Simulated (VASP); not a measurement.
# Zr4O (Pm-3m) in VASP: relaxation of cell and atoms with PBE

Aim: the relaxation of cell and atoms of Zr4O with PBE.

Everything below comes from runs of VASP 6.6.1. Logs are shortened: lines on timing, memory, paths and dates and some standing lists are left out, and cuts for length are marked.

## 1. The cell of the first run

The structure is cubic, space group Pm-3m (No. 221). Conventional cell: a = 4.153 Å, b = 4.153 Å, c = 4.153 Å, α = 90.00°, β = 90.00°, γ = 90.00°. Zr (site symmetry m-3m) has 6 Zr at 2.08 Å within 2.7 Å. Zr (site symmetry 4/mmm) has 2 Zr at 2.08 Å within 2.7 Å. Within 3.9 Å of O (site symmetry m-3m) lie 20 Zr at 2.94 to 3.60 Å.

The cell was generated, and may not be a known phase.

## 2. Relaxation of cell and atoms, PBE

Contents of INCAR:

```
SYSTEM = Zr4O
PREC     = Accurate       ! precision mode
ENCUT    = 1340           ! plane-wave cutoff, eV
EDIFF    = 1E-7           ! SCF threshold, eV
ISMEAR   = 0              ! smearing method
SIGMA    = 0.1            ! smearing width, eV
LREAL    = .FALSE.        ! projectors in reciprocal space
LASPH    = .TRUE.         ! aspherical terms in the spheres
NELM     = 120            ! most SCF steps
ALGO     = Normal         ! electronic algorithm
ISIF     = 3              ! what is computed and relaxed
LWAVE    = .FALSE.        ! write WAVECAR
LCHARG   = .FALSE.        ! write CHGCAR
GGA      = PE             ! functional
IBRION   = 2              ! ionic algorithm
NSW      = 90             ! ionic steps
EDIFFG   = -0.04          ! ionic threshold
GGA_COMPAT= .FALSE.      
NELMIN   = 4
```

Contents of KPOINTS:

```
regular mesh
0
G
  4 4 4
  0 0 0
```

Contents of POSCAR:

```
Zr4O
1.0
    4.1528122100      0.0000000000      0.0000000000
    0.0000000000      4.1528122100      0.0000000000
    0.0000000000      0.0000000000      4.1528122100
Zr O
4 1
Direct
    0.5000000000      0.5000000000      0.5000000000
    0.0000000000      0.5000000000      0.5000000000
    0.5000000000      0.0000000000      0.5000000000
    0.5000000000      0.5000000000      0.0000000000
    0.0000000000      0.0000000000      0.0000000000
```

Potentials or basis: VASP PAW PBE potentials, release 64 (Zr_sv, O_h).

Command:

```
$ cat potpaw_PBE.64/Zr_sv/POTCAR potpaw_PBE.64/O_h/POTCAR > POTCAR
$ mpirun -np 1 vasp_std > vasp.out
```

OUTCAR:

```text
SYSTEM = Zr4O
   PREC = Accurate
   ENCUT = 1340
   EDIFF = 1E-7
   ISMEAR = 0
   LREAL = .FALSE.
   LASPH = .TRUE.
   NELM = 120
   ISIF = 3
   GGA = PE
   IBRION = 2
   NSW = 90
   EDIFFG = -0.04
   NELMIN = 4

 ion  position               nearest neighbor table
   1  0.500  0.500  0.500-   2 2.08   3 2.08   4 2.08   4 2.08   3 2.08   2 2.08
   2  0.000  0.500  0.500-   1 2.08   1 2.08   4 2.94   4 2.94   3 2.94   3 2.94   3 2.94   4 2.94
                             4 2.94   3 2.94
   3  0.500  0.000  0.500-   1 2.08   1 2.08   4 2.94   4 2.94   2 2.94   2 2.94   4 2.94   4 2.94
                             2 2.94   2 2.94
   4  0.500  0.500  0.000-   1 2.08   1 2.08   3 2.94   2 2.94   2 2.94   3 2.94   3 2.94   3 2.94
                             2 2.94   2 2.94
   5  0.000  0.000  0.000-

  LATTYP: Found a simple cubic cell.
 ALAT       =     4.1528122100

  Lattice vectors:

 A1 = (   4.1528122100,   0.0000000000,   0.0000000000)
 A2 = (   0.0000000000,   4.1528122100,   0.0000000000)
 A3 = (   0.0000000000,   0.0000000000,   4.1528122100)

Analysis of symmetry for initial positions (statically):
=====================================================================
 Subroutine PRICEL returns:
 Original cell was already a primitive cell.

 Routine SETGRP: Setting up the symmetry group for a
 simple cubic supercell.

 Subroutine GETGRP returns: Found 48 space group operations
 (whereof 48 operations were pure point group operations)
 out of a pool of 48 trial point group operations.

The static configuration has the point symmetry O_h .

Analysis of symmetry for dynamics (positions and initial velocities):
=====================================================================
 Subroutine PRICEL returns:
 Original cell was already a primitive cell.

 Routine SETGRP: Setting up the symmetry group for a
 simple cubic supercell.

 Subroutine GETGRP returns: Found 48 space group operations
 (whereof 48 operations were pure point group operations)
 out of a pool of 48 trial point group operations.

The dynamic configuration has the point symmetry O_h .

 Subroutine INISYM returns: Found 48 space group operations
 (whereof 48 operations are pure point group operations),
 and found     1 'primitive' translations

----------------------------------------------------------------------------------------

                                     Primitive cell

  volume of cell :      71.6188

  direct lattice vectors                    reciprocal lattice vectors
     4.152812210  0.000000000  0.000000000     0.240800679  0.000000000  0.000000000
     0.000000000  4.152812210  0.000000000     0.000000000  0.240800679  0.000000000
     0.000000000  0.000000000  4.152812210     0.000000000  0.000000000  0.240800679
[... 52 lines left out ...]
  0.500000  0.500000  0.000000      3.000000
  0.250000  0.250000  0.250000      8.000000
  0.500000  0.250000  0.250000     12.000000
  0.500000  0.500000  0.250000      6.000000
  0.500000  0.500000  0.500000      1.000000
   k-points           NKPTS =     10   k-points in BZ     NKDIM =     10   number of bands    NBANDS=     32
   number of dos      NEDOS =    301   number of ions     NIONS =      5
   total plane-waves  NPLWV = 125000
   dimension x,y,z NGX =    50 NGY =   50 NGZ =   50
   dimension x,y,z NGXF=   100 NGYF=  100 NGZF=  100
   ions per type =               4   1
   NGX,Y,Z   is equivalent  to a cutoff of  20.02, 20.02, 20.02 a.u.
   NGXF,Y,Z  is equivalent  to a cutoff of  40.03, 40.03, 40.03 a.u.
 SYSTEM =  Zr4O
   PREC   = accura    normal or accurate (medium, high low for compatibility)
   ISTART =      0    job   : 0-new  1-cont  2-samecut
   ICHARG =      2    charge: 1-file 2-atom 10-const
   ISPIN  =      1    spin polarized calculation?
   LNONCOLLINEAR =      F non collinear calculations
   LSORBIT =      F    spin-orbit coupling
   LASPH  =      T    aspherical Exc in radial PAW
   ENCUT  = 1340.0 eV  98.49 Ry    9.92 a.u.  12.40 12.40 12.40*2*pi/ulx,y,z
   NELM   =    120;   NELMIN=  4; NELMDL= -5     # of ELM steps
   EDIFF  = 0.1E-06   stopping-criterion for ELM
   LREAL  =      F    real-space projection
   EDIFFG = -.4E-01   stopping-criterion for IOM
   NSW    =     90    number of steps for IOM
   IBRION =      2    ionic relax: 0-MD 1-quasi-New 2-CG
   NFREE  =      1    steps in history (QN), initial steepest desc. (CG)
   ISIF   =      3    stress and relaxation
   ISYM   =      2    0-nonsym 1-usesym 2-fastsym
   POTIM  = 0.5000    time-step for ionic-motion
   TEBEG  =    0.0;   TEEND  =   0.0 temperature during run
   PSTRESS=    0.0 pullay stress
   NELECT =      54.0000    total number of electrons
   NUPDOWN=      -1.0000    fix difference up-down
   EMIN   =  10.00;   EMAX   =-10.00  energy-range for DOS
   EFERMI =   0.00;   METHOD = LEGACY
   ISMEAR =     0;   SIGMA  =   0.10  broadening in eV -4-tet -1-fermi 0-gaus
   EFERMI_NEDOS =   21; number of points for ismear=-14 and -15
   IALGO  =     38    algorithm
   IMIX   =      4    mixing-type and parameters
     AMIX     =   0.40;   BMIX     =  1.00
     AMIX_MAG =   1.60;   BMIX_MAG =  1.00
  volume/ion in A,a.u.               =      14.32        96.66
  Fermi-wavevector in a.u.,A,eV,Ry     =   1.490037  2.815762 30.207805  2.220211
  Thomas-Fermi vector in A             =   2.602870
   LORBIT       =      0    0 simple, 1 ext, 2 COOP (PROOUT), +10 PAW based schemes
   GGA     = PE    functional components
   LHFCALC =     F    Hartree Fock is set to
   AEXX    =    0.0000 exact exchange contribution
   IVDW    =     0    specifies the selected vdW correction
   LEPSILON=     F    determine dielectric tensor
   LRPA    =     F    only Hartree local field effects (RPA)
 conjugate gradient relaxation of ions
 non-spin polarized calculation
 Gauss-broadening in eV      SIGMA  =   0.10
  energy-cutoff  :     1340.00
  volume of cell :       71.62
 maximum number of plane-waves:      8025
 NGX is ok and might be reduce to    50
   NGX = 25   NGY = 25   NGZ = 25

--------------------------------------- Ionic step        1  -------------------------------------------

 number of electron      54.0000000 magnetization

 Free energy of the ion-electron system (eV)
  ---------------------------------------------------
  ext. energy  EPLUGINS =         0.00000000
  ---------------------------------------------------
  free energy    TOTEN  =       -19.03866752 eV

  energy without entropy =      -19.00699519  energy(sigma->0) =      -19.02283136

 E-fermi :  12.4142     XC(G=0): -12.4532

 val. band max:       12.3708500433   @ k =   0.5000   0.2500   0.0000
 cond. band min:      12.4174072833   @ k =   0.2500   0.2500   0.2500
 fundamental gap:      0.0465572400
 Fermi energy:        12.4142223404
[... 821 lines left out ...]
--------------------------------------- Ionic step        4  -------------------------------------------

 number of electron      53.9999999 magnetization

 Free energy of the ion-electron system (eV)
  ---------------------------------------------------
  ext. energy  EPLUGINS =         0.00000000
  ---------------------------------------------------
  free energy    TOTEN  =       -31.84693864 eV

  energy without entropy =      -31.80805793  energy(sigma->0) =      -31.82749828

 E-fermi :   5.2079     XC(G=0):  -9.4791

 val. band max:        5.1617731090   @ k =   0.5000   0.2500   0.0000
 cond. band min:       5.2293526569   @ k =   0.2500   0.2500   0.2500
 fundamental gap:      0.0675795479
 Fermi energy:         5.2078784431
[... 380 lines left out ...]
  FREE ENERGIE OF THE ION-ELECTRON SYSTEM (eV)
  ---------------------------------------------------
  free  energy   TOTEN  =       -31.8469386381 eV

  energy  without entropy=      -31.8080579256  energy(sigma->0) =      -31.82749828

 reached required accuracy - stopping structural energy minimisation
```

CONTCAR:

```text
Zr4O
   1.00000000000000
     5.1240979088156937   -0.0000000000000000    0.0000000000000000
    -0.0000000000000000    5.1240979088156937   -0.0000000000000000
    -0.0000000000000000   -0.0000000000000000    5.1240979088156937
  Zr              O
     4     1
Direct
     0.5000000000000000    0.5000000000000000    0.5000000000000000
     0.0000000000000000    0.5000000000000000    0.5000000000000000
     0.5000000000000000    0.0000000000000000    0.5000000000000000
     0.5000000000000000    0.5000000000000000    0.0000000000000000
     0.0000000000000000    0.0000000000000000    0.0000000000000000

  0.00000000E+00  0.00000000E+00  0.00000000E+00
  0.00000000E+00  0.00000000E+00  0.00000000E+00
  0.00000000E+00  0.00000000E+00  0.00000000E+00
  0.00000000E+00  0.00000000E+00  0.00000000E+00
  0.00000000E+00  0.00000000E+00  0.00000000E+00
```

It took 12 min on 1 thread of AMD EPYC 7R13 (Zen 3), shared host; peak memory 0.39 GiB.

What came out:

```yaml
Free_energy: -31.8469 eV
Relaxed_volume: 26.91 Å³/atom
Relaxed_cell: a = 5.124 Å, b = 5.124 Å, c = 5.124 Å, α = 90.00°, β = 90.00°, γ = 90.00°
Space_group_after_relaxing_to_0.1_Å: Pm-3m (No. 221)
Energy_gained_by_relaxing: 2561.7 meV/atom
Ionic_steps: 4
Pressure_after_relaxing: -0.2 GPa
Band_gap_on_the_k_mesh: zero (bands 27 and 28 overlap by 0.86 eV)
```

Step by step:
```
step  energy change (eV)  largest force (eV/Å)  pressure (GPa)  volume (Å³)
   1              0.0000                0.0000          116.30        71.62
   2             -6.6207                0.0000          -12.28       242.48
   3            -12.8036                0.0000           -0.80       136.11
   4            -12.8083                0.0000           -0.18       134.54
```

Final structure:
```
Zr O
1.0
     5.12410    0.00000    0.00000
     0.00000    5.12410    0.00000
     0.00000    0.00000    5.12410
Zr O
4 1
Direct
  0.50000 0.50000 0.50000
  0.00000 0.50000 0.50000
  0.50000 0.00000 0.50000
  0.50000 0.50000 0.00000
  0.00000 0.00000 0.00000
```

Caveat: the k points lie up to 0.31 Å⁻¹ apart in the final cell, too coarse for converged energies and pressures of a metal; the volume moved by over 15 % at a fixed basis, so the end points are rough.

The gap in the log of VASP goes by the Fermi energy; the results here count the filled bands.